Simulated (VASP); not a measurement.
# Na7Ta8O24 (a cell with a defect) in VASP: a series of runs, part 3 of 3

VASP 6.6.1.

### 5 Single point, PBE

INCAR

```
SYSTEM = Na7Ta8O24
PREC = Accurate ; ENCUT = 520
EDIFF = 1E-6 ; ISMEAR = -1
SIGMA = 0.05 ; LREAL = Auto
LASPH = .True. ; NELM = 120
ALGO = Normal ; ISIF = 2
LWAVE = .False. ; LCHARG = .False.
GGA = PE ; NBANDS = 166
GGA_COMPAT = .False.
```

KPOINTS

```
regular mesh
0
Gamma
  1 1 1
  0 0 0
```

POSCAR

```
Na7Ta8O24
1.0
    0.0000000000      8.0102090000      5.6441830000
    5.7149840000      0.0000000000      5.6441830000
    5.7149840000      8.0102090000      0.0000000000
Na Ta O
7 8 24
Direct
    0.8309919083      0.1883584565      0.3632091419
    0.6352449514      0.3774259701      0.0901168962
    0.0218429826      0.4108325703      0.6494503632
    0.3967485301      0.0955990780      0.8435811542
    0.3616608764      0.6112877328      0.8904662529
    0.0224859364      0.9401688890      0.6383832120
    0.8835766798      0.6407183334      0.3270534049
   -0.0086064833      0.0004033475     -0.0252503112
    0.2381972744      0.7654909476      0.2324646022
    0.0071469606      0.5109439659     -0.0430511424
    0.1986180970      0.2640175050      0.2562639167
    0.4624517458      0.4990514513      0.4792714976
    0.7113604011      0.2763644831      0.7496751349
    0.4729986415     -0.0148455306      0.4813210273
    0.7053129606      0.7723145365      0.7373834784
    0.1022913339      0.8692221695      0.0966423019
    0.3853066123      0.6353548369      0.3069225168
    0.2899375154      0.1029802904      0.3924541675
    0.0927500354      0.4439972671      0.1002037315
    1.0357945636      0.2379415998     -0.0699271312
    0.2240599718      0.5059482508      0.2246049756
    0.7261434183      1.0289733098      0.1789390833
    0.9587047412      0.2353741893      0.4699471205
    0.4966556739      0.2518494684      0.4318094884
    0.2549266749      0.0095402993      0.1771968814
    0.7584421669      0.4731444064      0.1860525398
    0.4813767961      0.2654451974     -0.0398277679
    0.5424419559      0.4145964676      0.6308482791
    0.8511716348      0.1748936080      0.8424670705
    0.8402741210      0.6158622233      0.8285337715
    0.6319078852      0.8725082544      0.5573120216
    0.5269760380      0.7577271688      0.4170442741
    0.6946523254      1.0087651577      0.7298048891
    0.2104563851      0.5148213034      0.6753132621
    0.4522257035      0.7582063466      0.9413084727
    0.0064619165      0.7580419984      0.9029775250
    0.7113597177      0.5333376991      0.7022738092
    0.2496741726     -0.0327074300      0.7156314767
   -0.0179793134      0.7640926127      0.4664445157
```

Potentials or basis: VASP PAW PBE potentials, release 64 (Na_pv, Ta_pv, O).

Run with:

```
> cat potpaw_PBE.64/Na_pv/POTCAR potpaw_PBE.64/Ta_pv/POTCAR potpaw_PBE.64/O/POTCAR > POTCAR
> mpirun -np 1 vasp_gam > vasp.out
```

OUTCAR:

```text
SYSTEM = Na7Ta8O24
   PREC = Accurate
   ENCUT = 520
   EDIFF = 1E-6
   ISMEAR = -1
   LREAL = Auto
   LASPH = .True.
   NELM = 120
   ISIF = 2
   GGA = PE

 ion  position               nearest neighbor table
   1  0.831  0.188  0.363-  23 2.30  12 3.19
   2  0.635  0.377  0.090-
   3  0.022  0.411  0.649-  30 2.20  29 2.31  13 3.03  15 3.16
   4  0.397  0.096  0.844-  33 2.22  15 2.94
   5  0.362  0.611  0.890-  35 2.09  13 3.19
   6  0.022  0.940  0.638-  36 2.33  13 3.02
   7  0.884  0.641  0.327-
   8  0.991  0.000  0.975-  16 1.87  20 1.94  22 1.95  38 2.10  29 2.20  36 2.25
   9  0.238  0.765  0.232-  17 1.81  25 1.85  39 1.98  35 2.16  21 2.18  16 2.19
  10  0.007  0.511  0.957-  36 1.83  19 1.89  26 1.96  34 2.07  20 2.20  30 2.39
  11  0.199  0.264  0.256-  23 1.86  18 1.87  21 1.93  19 2.14  25 2.22  27 2.33
  12  0.462  0.499  0.479-  34 1.86  28 1.89  17 2.04  24 2.07  32 2.14  26 2.38   1 3.19
  13  0.711  0.276  0.750-  27 1.78  29 1.88  37 1.92  23 2.19  28 2.31  33 2.32   6 3.02   3 3.03
                             5 3.19
  14  0.473  0.985  0.481-  38 1.84  31 1.91  32 1.94  24 2.07  18 2.22  22 2.27
  15  0.705  0.772  0.737-  33 1.83  30 1.85  35 1.90  37 2.06  31 2.09  39 2.20   4 2.94   3 3.16

  16  0.102  0.869  0.097-   8 1.87   9 2.19
  17  0.385  0.635  0.307-   9 1.81  12 2.04
  18  0.290  0.103  0.392-  11 1.87  14 2.22
  19  0.093  0.444  0.100-  10 1.89  11 2.14
  20  0.036  0.238  0.930-   8 1.94  10 2.20
  21  0.224  0.506  0.225-  11 1.93   9 2.18
  22  0.726  0.029  0.179-   8 1.95  14 2.27
  23  0.959  0.235  0.470-  11 1.86  13 2.19   1 2.30
  24  0.497  0.252  0.432-  14 2.07  12 2.07
  25  0.255  0.010  0.177-   9 1.85  11 2.22
  26  0.758  0.473  0.186-  10 1.96  12 2.38
  27  0.481  0.265  0.960-  13 1.78  11 2.33
  28  0.542  0.415  0.631-  12 1.89  13 2.31
  29  0.851  0.175  0.842-  13 1.88   8 2.20   3 2.31
  30  0.840  0.616  0.829-  15 1.85   3 2.20  10 2.39
  31  0.632  0.873  0.557-  14 1.91  15 2.09
  32  0.527  0.758  0.417-  14 1.94  12 2.14
  33  0.695  0.009  0.730-  15 1.83   4 2.22  13 2.32
  34  0.210  0.515  0.675-  12 1.86  10 2.07
  35  0.452  0.758  0.941-  15 1.90   5 2.09   9 2.16
  36  0.006  0.758  0.903-  10 1.83   8 2.25   6 2.33
  37  0.711  0.533  0.702-  13 1.92  15 2.06
  38  0.250  0.967  0.716-  14 1.84   8 2.10
  39  0.982  0.764  0.466-   9 1.98  15 2.20

[... 216 lines left out ...]
   LEPSILON=     F    determine dielectric tensor
   LRPA    =     F    only Hartree local field effects (RPA)
 non-spin polarized calculation
  energy-cutoff  :      520.00
  volume of cell :      516.76
 maximum number of plane-waves:      6947
 NGX is ok and might be reduce to    80
   NGX = 37   NGY = 29   NGZ = 37

 number of electron     281.0000010 magnetization

 Free energy of the ion-electron system (eV)
  ---------------------------------------------------
  ext. energy  EPLUGINS =         0.00000000
  ---------------------------------------------------
  free energy    TOTEN  =      -318.84519231 eV

  energy without entropy =     -318.71652991  energy(sigma->0) =     -318.78086111

 E-fermi :   1.2144     XC(G=0):  -9.9942

 val. band max:        1.1636092897   @ k =   0.0000   0.0000   0.0000
 cond. band min:       4.1725832376   @ k =   0.0000   0.0000   0.0000
 fundamental gap:      3.0089739479
 Fermi energy:         1.2143935265

 k-point     1 :       0.0000    0.0000    0.0000
  band No.  band energies     occupation
      1     -33.3325      2.00000
      2     -33.3278      2.00000
      3     -33.2138      2.00000
      4     -33.2098      2.00000
      5     -33.1819      2.00000
      6     -33.1614      2.00000
[... 144 lines left out ...]
    151       5.7014      0.00000
    152       5.8702      0.00000
 [bands above 152 left out]

------------------------ aborting loop because EDIFF is reached ----------------------------------------

  FORCE on cell =-STRESS in cart. coord.  units (eV):
  Direction    XX          YY          ZZ          XY          YZ          ZX
  --------------------------------------------------------------------------------------
  -------------------------------------------------------------------------------------
  Total      -10.7141454     10.4123435     -6.6733995     -1.2186744      0.3293306     -3.6776498
  in kB      -33.2183587     32.2826457    -20.6903463     -3.7784033      1.0210636    -11.4022617
  external PRESSURE =      -7.2086864 kB  Pullay stress =       0.0000000 kB

 VOLUME and BASIS-vectors are now :
 -----------------------------------------------------------------------------
  energy-cutoff  :      520.00
  volume of cell :      516.76
      direct lattice vectors                 reciprocal lattice vectors
     0.000000000  8.010209000  5.644183000    -0.087489309  0.062420344  0.088586780
     5.714984000  0.000000000  5.644183000     0.087489309 -0.062420344  0.088586780
     5.714984000  8.010209000  0.000000000     0.087489309  0.062420344 -0.088586780

 POSITION                                       TOTAL-FORCE (eV/Angst)
 -----------------------------------------------------------------------------------
      3.15220      9.56580      5.75340        -0.426132     -0.185172     -0.554013
      2.67200      5.81030      5.71570         0.184239      0.190791     -0.099613
      6.05950      5.37720      2.44210        -0.467570      0.361006      0.734104
      5.36740      9.93530      2.77890         0.776044     -0.520047     -0.277052
      8.58250     10.02980      5.49150        -0.451457     -0.715096     -0.488368
      9.02140      5.29370      5.43340        -0.625884      0.352868     -0.082799
[... 31 lines left out ...]
      9.61788      7.73230      6.86878         0.945915     -0.486511     -0.758847
      7.03250     11.60251      9.85538        -0.851702      0.038683      0.909752
 -----------------------------------------------------------------------------------
    total drift:                               -0.002387     -0.014145      0.007850

  FREE ENERGIE OF THE ION-ELECTRON SYSTEM (eV)
  ---------------------------------------------------
  free  energy   TOTEN  =      -318.8451923118 eV

  energy  without entropy=     -318.7165299144  energy(sigma->0) =     -318.78086111
```

OSZICAR:

```text
N       E                     dE             d eps       ncg     rms          rms(c)
DAV:   1     0.470230034812E+04    0.47023E+04   -0.15582E+05   332   0.205E+03
DAV:   2     0.443950471302E+03   -0.42583E+04   -0.41201E+04   356   0.606E+02
DAV:   3    -0.325230463661E+03   -0.76918E+03   -0.74085E+03   356   0.241E+02
[... 12 lines left out ...]
DAV:  16    -0.318845140363E+03   -0.35354E-04   -0.29493E-04   432   0.537E-02    0.347E-02
DAV:  17    -0.318845177605E+03   -0.37243E-04   -0.95072E-05   376   0.294E-02    0.260E-02
DAV:  18    -0.318845190269E+03   -0.12663E-04   -0.43114E-05   408   0.204E-02    0.172E-02
DAV:  19    -0.318845191543E+03   -0.12744E-05   -0.18967E-05   352   0.139E-02    0.571E-03
DAV:  20    -0.318845192312E+03   -0.76861E-06   -0.36864E-06   320   0.620E-03
   1 F= -.31884519E+03 E0= -.31878086E+03  d E =-.128662E+00
```

It took 7.6 min on 1 thread of Intel Xeon 8481C, shared host; peak memory 0.72 GiB.

Results:

* Free energy: -318.8452 eV
* Pressure: -0.7 GPa
* Largest force: 3.357 eV/Å
* Band gap on the k mesh: zero (an odd number of electrons rules out a gap without spin polarisation)

Forces in eV/Å, atoms in the order of the input:
```
Na  -0.426 -0.185 -0.554
Na   0.184  0.191 -0.100
Na  -0.468  0.361  0.734
Na   0.776 -0.520 -0.277
Na  -0.451 -0.715 -0.488
Na  -0.626  0.353 -0.083
Na   0.610 -0.029 -0.157
Ta   1.547  0.517 -0.527
Ta   0.626 -2.398 -1.596
Ta   0.671 -0.447 -3.131
Ta  -1.214  1.734  1.719
Ta  -0.539  1.017  1.342
Ta  -0.314 -0.708  1.116
Ta  -1.286  0.183  1.474
Ta  -1.649  1.092 -0.261
O    0.078 -1.001 -0.891
O   -0.265  1.553  0.233
O    0.105  0.473  1.168
O   -1.462  0.033 -0.384
O    0.059 -0.065  0.086
O   -0.700  0.615 -0.740
O   -0.716  0.600  0.407
O    0.965 -1.225 -1.049
O    0.606  0.505  0.455
O    1.327 -0.893  1.179
O    0.010 -0.197  0.369
O    1.906 -0.026 -2.338
O   -1.421  0.000 -0.064
O   -1.146 -0.515  0.311
O    0.784  1.576 -0.139
O    0.552 -1.142  0.316
O   -0.797 -0.245 -1.077
O    1.732 -0.163  2.871
O    0.241 -0.067 -0.297
O    1.126  0.854 -0.125
O    1.829 -0.476  1.499
O   -2.351 -0.194 -1.153
O    0.946 -0.487 -0.759
O   -0.852  0.039  0.910
```

Caveat: the k points lie up to 0.88 Å⁻¹ apart, too coarse for converged energies and pressures of a metal; spin-orbit coupling is left out, which moves the levels of the heavy elements; an odd number of electrons without spin polarisation forces a metal; a magnetic or distorted state may lie lower.

### 6 Overview

```tsv
cell	gap on the mesh (eV)	pressure (GPa)	largest force (eV/Å)
as given, atomic positions A	none	-5.1	3.40
as given, atomic positions B	none	-6.0	3.62
as given, atomic positions C	none	-4.8	3.40
as given, atomic positions D	none	-0.7	3.36
```

Alike in all rows: task single point; level PBE; potentials or basis VASP PAW PBE potentials, release 64 (Na_pv, Ta_pv, O); no spin polarisation; k mesh 1 × 1 × 1; cutoff (eV) 520; smearing fermi-dirac 0.05 eV.

Caveats: all runs use coarse meshes; spin-orbit coupling is left out, which moves the levels of the heavy elements; an odd number of electrons without spin polarisation forces a metal; a magnetic or distorted state may lie lower; the atoms stand as in a frame of molecular dynamics (at least some runs).

Total energies depend on the potentials used, so only differences within one code and one set of settings carry meaning.

The gap in the log of VASP goes by the Fermi energy; the results here count the filled bands.